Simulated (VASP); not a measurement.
A run of VASP 6.6.1 is set up as follows.

INCAR

```
ALGO = Normal ; EDIFF = 1E-6
ENCUT = 600 ; GGA = PE
GGA_COMPAT = False ; ISIF = 2
ISMEAR = 0 ; ISPIN = 2
LASPH = True ; LCHARG = False
LMAXMIX = 4 ; LORBIT = 11
LREAL = False ; LWAVE = False
MAGMOM = 0 1 1 0 0 0 ; NBANDS = 35
NELM = 200 ; PREC = Accurate
SIGMA = 0.1
```

Contents of KPOINTS:

```
k-points
0
Gamma
  6 6 6
```

Contents of POSCAR:

```
MgZr2O3
1.0
    5.3183072695      0.0000000000      0.0000000000
   -2.6591536348      4.6057892005      0.0000000000
    0.0000000000      0.0000000000      3.1342051328
Mg Zr O
1 2 3
Direct
    0.0000000000      0.0000000000      0.0000000000
    0.3333333333      0.6666666667      0.5000000000
    0.6666666667      0.3333333333      0.5000000000
    0.4001375290      0.0000000000      0.0000000000
    0.0000000000      0.4001375290      0.0000000000
    0.5998624710      0.5998624710      0.0000000000
```

Potentials or basis: VASP PAW PBE potentials, release 64 (Mg, Zr_sv, O).

The run is started by

```sh
$ cat potpaw_PBE.64/Mg/POTCAR potpaw_PBE.64/Zr_sv/POTCAR potpaw_PBE.64/O/POTCAR > POTCAR
$ mpirun -np 1 vasp_std > vasp.out
```

Q: Estimate the pressure.

A: 0.5 GPa.

Q: Estimate the largest force.

A: 0.041 eV/Å.

Q: What does it give for the site moments?

A: Mg +0.01; Zr +0.24; O +0.03 μB.

Forces in eV/Å, atoms in the order of the input:
```
Mg   0.000  0.000  0.000
Zr   0.000  0.000  0.000
Zr   0.000  0.000  0.000
O    0.041  0.000  0.000
O   -0.020  0.035  0.000
O   -0.020 -0.035  0.000
```

Caveat: a moment this small can come from the mesh or the smearing.

Run time: the PBE single point behind this (6 atoms in its input) took 5.2 min of wall time on one MPI rank of virtual AMD Turin. The host was shared with other jobs, which can slow a run.
